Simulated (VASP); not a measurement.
KCl, 16 atoms in the cell. The typed cell holds 16 atoms: a = 7.542 Å, b = 7.542 Å, c = 7.542 Å, α = 90.00°, β = 90.00°, γ = 90.00°. 

- Program: VASP 6.6.1
- Task: single point
- Functional: PBE
- Potentials or basis: VASP PAW PBE potentials, release 64 (K_sv, Cl)
- Cutoff: 520 eV
- k mesh: 2 × 2 × 2
- Occupations: fermi-dirac, width 0.026 eV
- Spin: no spin polarisation
- Dipole correction: no
- Further INCAR settings: LREAL = Auto; ALGO = Normal; EDIFF = 1e-07; NBANDS = 78

Potentials or basis: VASP PAW PBE potentials, release 64 (K_sv, Cl).

Run with:

```sh
$ cat potpaw_PBE.64/K_sv/POTCAR potpaw_PBE.64/Cl/POTCAR > POTCAR
$ mpirun -np 1 vasp_std > vasp.out
```

Hardware: 1 thread of Intel(R) Xeon(R) Platinum 8559C (Emerald Rapids), with other jobs on the host.

Task: Estimate the wall time of this run.

Result: Wall time 4.2 min on 1 thread of Intel(R) Xeon(R) Platinum 8559C (Emerald Rapids), with other jobs on the host, peak memory 0.48 GiB. Counts: scf iterations 16, k points 8.
